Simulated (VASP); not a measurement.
**CsSc2: relaxation of cell and atoms with PBE**

The system is CsSc2.

```
Cs Sc
1.0
     6.10655    0.00000    0.00000
    -3.05328    5.28843    0.00000
     0.00000    0.00000    3.33417
Cs Sc
1 2
Direct
  0.00000 0.00000 0.00000
  0.33333 0.66667 0.50000
  0.66667 0.33333 0.50000
```

```json
{"Program": "VASP 6.6.1", "Task": "relaxation of cell and atoms", "Functional": "PBE", "Potentials or basis": "VASP PAW PBE potentials, release 64 (Cs_sv, Sc_sv)", "Cutoff": "500 eV", "k mesh": "3 × 3 × 6", "Occupations": "gaussian, width 0.1 eV", "Spin": "no spin polarisation", "Dipole correction": "no", "Further INCAR settings": "ALGO = Normal; EDIFF = 1e-07; IBRION = 2; EDIFFG = -0.04; NSW = 90; ISIF = 3"}
```

```yaml
Relaxed_volume: 35.17 Å³/atom
Relaxed_cell: a = 6.026 Å, b = 6.026 Å, c = 3.355 Å, α = 90.00°, β = 90.00°, γ = 120.00°
Space_group_after_relaxing_to_0.1_Å: P6/mmm (No. 191)
Energy_gained_by_relaxing: 2.2 meV/atom
Ionic_steps: 3
Pressure_after_relaxing: 0.0 GPa
Band_gap_on_the_k_mesh: zero (an odd number of electrons rules out a gap without spin polarisation)
```

The path:
| step | energy change (eV) | largest force (eV/Å) | pressure (GPa) | volume (Å³) |
| --- | --- | --- | --- | --- |
| 1 | 0.0000 | 0.0000 | -0.32 | 107.67 |
| 2 | -0.0050 | 0.0000 | -0.18 | 106.56 |
| 3 | -0.0067 | 0.0000 | -0.03 | 105.50 |

Final structure:
```cif
data_structure
_symmetry_space_group_name_H-M 'P 1'
_symmetry_Int_Tables_number 1
_cell_length_a 6.0255
_cell_length_b 6.0255
_cell_length_c 3.3554
_cell_angle_alpha 90.000
_cell_angle_beta 90.000
_cell_angle_gamma 120.000
_cell_volume 105.50
loop_
_atom_site_label
_atom_site_type_symbol
_atom_site_fract_x
_atom_site_fract_y
_atom_site_fract_z
_atom_site_occupancy
Cs1 Cs 0.00000 0.00000 0.00000 1
Sc1 Sc 0.33333 0.66667 0.50000 1
Sc2 Sc 0.66667 0.33333 0.50000 1
```

Levels at points of the mesh, in eV from the Fermi level:
```tsv
k point	band 11	band 12	band 13	band 14	band 15	band 16	band 17	band 18	band 19
(0.00, 0.00, 0.00)	-9.71	-7.98	-3.80	-0.40	-0.40	-0.38	-0.19	0.89	0.89
(0.00, 0.00, 0.50)	-9.10	-9.10	-0.73	-0.55	-0.55	-0.40	-0.14	-0.14	1.01
```

It took 60 s on 1 thread of Intel Xeon 8481C, on a shared host, peak memory 0.24 GiB.

Caveat: the k points lie up to 0.40 Å⁻¹ apart in the final cell, too coarse for converged energies and pressures of a metal; spin-orbit coupling is left out, which moves the levels of the heavy elements.
